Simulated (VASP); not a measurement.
A run of VASP 6.6.1:

The input INCAR:

```
SYSTEM = Ba3Ti3SiCl2O9
ALGO = Normal ; EDIFF = 1E-6
ENCUT = 520 ; GGA = PS
ISIF = 2 ; ISMEAR = -1
LASPH = .TRUE. ; LCHARG = .FALSE.
LREAL = Auto ; LWAVE = .FALSE.
NBANDS = 84 ; NELM = 100
PREC = Accurate ; SIGMA = 0.05
```

KPOINTS

```
k-points
0
G
  2 2 1
  0 0 0
```

File POSCAR:

```
Ba3Ti3SiCl2O9
1.0
    5.6540340000      0.0000000000      0.0000000000
   -2.8270170000      4.8965370000      0.0000000000
    0.0000000000      0.0000000000     20.7113680000
Ba Ti O Si Cl
3 3 9 1 2
Direct
    0.0000000000      0.0000000000      0.0482826629
    0.6627732582      0.3310707139      0.1330863321
    0.3433443259      0.6728224457      0.2651876979
    0.3333376221      0.6666752442      0.1002106669
    0.0058557037     -0.0199120317      0.1983306945
    0.6838761457      0.3444475146      0.3102692203
    0.4973617069      0.9947234137      0.0530626466
    0.0052660640      0.5026409481      0.0530626466
    0.4973748840      0.5026409481      0.0530626466
    0.1318196569      0.2911241149      0.1672125183
    0.6566610034      0.8103890566      0.1792831840
    0.1393757635      0.8111855379      0.1653729488
    0.8953436015      0.7002091478      0.2856595470
    0.3842772114      0.1641364091      0.2549131472
    0.9028178698      0.1992428527      0.3320205599
    1.0962551725      0.3505334484      0.3897762813
    1.3623973940      0.1300102501      0.4037782536
    1.0304745051      0.2589789478      0.4890454363
```

Potentials or basis: VASP PAW PBE potentials, release 64 (Ba_sv, Ti_sv, O, Si, Cl).

The run is started by

```sh
$ cat potpaw_PBE.64/Ba_sv/POTCAR potpaw_PBE.64/Ti_sv/POTCAR potpaw_PBE.64/O/POTCAR potpaw_PBE.64/Si/POTCAR potpaw_PBE.64/Cl/POTCAR > POTCAR
$ mpirun -np 1 vasp_std > vasp.out
```

Hardware: 1 thread of Oxide Virtual Turin-like Processor, with other jobs on the host.

Q: How long does it take, and how much memory?

A: It took 14 min on 1 thread of Oxide Virtual Turin-like Processor (shared host), peak memory 0.64 GiB. Counts: scf iterations 31, k points 4.
